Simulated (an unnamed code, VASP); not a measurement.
## Two plane-wave programs on Ag

```xyz
1
Lattice="0.0000 2.0431 2.0431 2.0635 0.0000 2.0431 2.0635 2.0431 0.0000" Properties=species:S:1:pos:R:3 pbc="T T T"
Ag    0.0000    0.0000    0.0000
```

Change from the starting cell: strain +0.0100 x Voigt [1, 0, 0, 0, 0, 0], atoms carried along.

Alike in both runs: task single point; functional PBE; k mesh 20 × 20 × 20; occupations gaussian, width 0.15 eV; no spin polarisation.

|  | VASP | unnamed code |
| --- | --- | --- |
| version | VASP 6.6.1 | unnamed code |
| potentials or method | VASP PAW PBE potentials, release 64 (Ag) | scalar-relativistic, plane waves, PAW |
| plane-wave cutoff (eV) | 520 | 420 |
| valence electrons in the cell | 11 | 19 |

|  | VASP | unnamed code | unnamed code less VASP |
| --- | --- | --- | --- |
| gap on the k mesh at the Fermi level (eV) | none | none | - |
| pressure (GPa) | 3.4 | 3.5 | +0.10 |
| traceless stress, the component that is largest in VASP (GPa) | -0.27 | -0.27 | -0.002 |

A gap of «none» marks a metal or a gap that the smearing closes. The functional is the same, so the differences come from potentials, cutoffs and numerics. VASP's potentials hold 11 valence electrons a cell and the unnamed code's 19, so a difference there can come from the potentials and not from the codes.

Run times:

|  | VASP | unnamed code |
| --- | --- | --- |
| wall time | not given | 8 s |
| run on | 1 core | 1 thread |
| processor | Intel Xeon 6975P-C (Granite Rapids) | Arm Neoverse V1 |
| launch command | `mpirun -np 1 vasp_std > vasp.out` | `dft run input.yaml --threads 1 --pin off --max-ram 2560MiB --backend cpu --events-out ev --progress --plain --runs-dir out` |

Each time is that of a single run on a shared host, so it is rough. A run may also have computed things that aren't shown. The unnamed code was a development build.
